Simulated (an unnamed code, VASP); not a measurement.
ZnSe2: VASP beside the unnamed code

```
Zn Se
1.0
     5.16990    0.00000    0.00000
     0.00000    6.33798    0.00000
     0.00000    0.00000    4.06140
Zn Se
2 4
Cartesian
  0.0000 0.0000 0.0000
  2.5850 3.1690 2.0307
  0.9783 2.4717 0.0000
  1.6067 5.6407 2.0307
  4.1916 3.8663 0.0000
  3.5632 0.6973 2.0307
```

Change from the starting cell: species swapped into the FeS2 type (Pnnm, No. 58).

Alike in both runs: functional PBE; k mesh 4 × 4 × 4; occupations gaussian, width 0.1 eV; no spin polarisation.

The unnamed code relaxed the structure, and its values are those at the end. VASP's run is a single point on that final structure, the one shown.

|  | VASP | unnamed code |
| --- | --- | --- |
| version | VASP 6.6.1 | unnamed code |
| potentials or method | VASP PAW PBE potentials, release 64 (Zn, Se), cutoff 520 eV | scalar-relativistic, plane waves, PAW |
| valence electrons in the cell | 48 | 88 |

The unnamed code gave:

```
gap on the k mesh at the Fermi level (eV) : 0.23
least direct gap on the mesh (eV)         : 0.53
pressure (GPa)                            : 0.0
rms of the force components (eV/Å)        : 0.019
```

Q: Which values does VASP return?

A: gap on the k mesh at the Fermi level (eV): 0.23; least direct gap on the mesh (eV): 0.53; pressure (GPa): 0.1; rms of the force components (eV/Å): 0.012.

VASP's potentials hold 48 valence electrons a cell and the unnamed code's 88, so a difference there can come from the potentials and not from the codes.

Time and hardware:

- unnamed code: 59 s of wall time on 1 thread of an Intel Xeon at 2.7 GHz, started by `dft run input.yaml --threads 1 --pin off --max-ram 2560MiB --backend cpu --events-out ev --progress --plain --runs-dir out`.

Each run was timed once on a host shared with other jobs, which can slow it. The unnamed code's time covers its whole relaxation, of 5 steps. The unnamed code was a development build. These times show the scale of the cost.
